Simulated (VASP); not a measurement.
Crystal: ZrBrCl3.

```
Zr Br Cl
1.0
     5.17951    0.00000    0.00000
     0.00000    5.17951    0.00000
     0.00000    0.00000    5.17951
Zr Br Cl
1 1 3
Direct
  0.00000 0.00000 0.00000
  0.50000 0.50000 0.50000
  0.00000 0.50000 0.50000
  0.50000 0.50000 0.00000
  0.50000 0.00000 0.50000
```

The cell was generated, and may not be a known phase.

Base run:

| Quantity | Value |
| --- | --- |
| Program | VASP 6.6.1 |
| Functional | PBE |
| Potentials or basis | VASP PAW PBE potentials, release 64 (Zr_sv, Br, Cl) |
| Cutoff | 500 eV |
| k mesh | 4 × 4 × 4 |
| Occupations | gaussian, width 0.1 eV |
| Spin | no spin polarisation |

Its results: pressure 2.3 GPa.

Q: The run is repeated on the same cell with these changes: spin from no spin polarisation to collinear spin; further incar settings from ALGO = Normal; EDIFF = 1e-06; NBANDS = 28 to ALGO = Normal; EDIFF = 1e-06; NBANDS = 32. What comes out?

A: Pressure 3.4 GPa; net moment 2.20 μB per cell; site moments Zr +1.61; Br -0.01; Cl -0.02 μB.

Caveats: the cell stands under pressure (at least some runs).

Cost: of two timed runs behind this (PBE single point; inputs of 5 atoms), the shorter took 48 s of wall time and the longer 2.3 min, on one MPI rank of Intel Xeon 8481C. Launch command: `mpirun -np 1 vasp_std > vasp.out`. The hosts were shared with other jobs.
